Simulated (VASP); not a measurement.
Wanted: the native input for a VASP 6.6.1 run.

| Quantity | Value |
| --- | --- |
| Task | single point |
| Functional | PBE |
| Dispersion | D3(BJ) |
| Potentials or basis | VASP PAW PBE potentials, release 64 (Ga_d, Au) |
| Cutoff | 520 eV |
| k mesh | 6 × 6 × 1 |
| Occupations | gaussian, width 0.1 eV |
| Spin | no spin polarisation |
| Dipole correction | yes |
| Further INCAR settings | ALGO = Fast; EDIFF = 1e-06; NBANDS = 32 |

The structure of GaAu lies in POSCAR:

```
GaAu
1.0
    4.3691180000      0.0000000000      0.0000000000
   -2.1845590000      3.7837670000      0.0000000000
    0.0000000000      0.0000000000     18.0000000000
Ga Au
2 2
Direct
    0.3333333300      0.6666666700      0.3950000000
    0.6666666700      0.3333333300      0.6050000000
    0.0000000000      0.0000000000      0.3950000000
    0.0000000000      0.0000000000      0.6050000000
```

The input as run:

INCAR

```
PREC = Accurate
ENCUT = 520
EDIFF = 1E-6
ISMEAR = 0
SIGMA = 0.1
LREAL = F
LASPH = T
NELM = 100
ALGO = Fast
ISIF = 2
LWAVE = F
LCHARG = F
LDIPOL = T
IDIPOL = 3
DIPOL = 0.5 0.5 0.500
GGA = PE
IVDW = 12
NBANDS = 32
```

KPOINTS

```
Automatic mesh
0
Gamma
  6 6 1
```

Potentials or basis: VASP PAW PBE potentials, release 64 (Ga_d, Au).

Launch:

```bash
$ cat potpaw_PBE.64/Ga_d/POTCAR potpaw_PBE.64/Au/POTCAR > POTCAR
$ mpirun -np 1 vasp_std > vasp.out
```

Results of the run:

* Largest force: 0.349 eV/Å
* Band gap on the k mesh: zero (bands 24 and 25 overlap by 1.85 eV)
* Dispersion energy per atom: -0.187 eV

Caveat: spin-orbit coupling is left out, which moves the levels of the heavy elements.

Run time: 2.3 min on 1 thread of Oxide Virtual Turin-like Processor (shared host), peak memory 0.37 GiB.
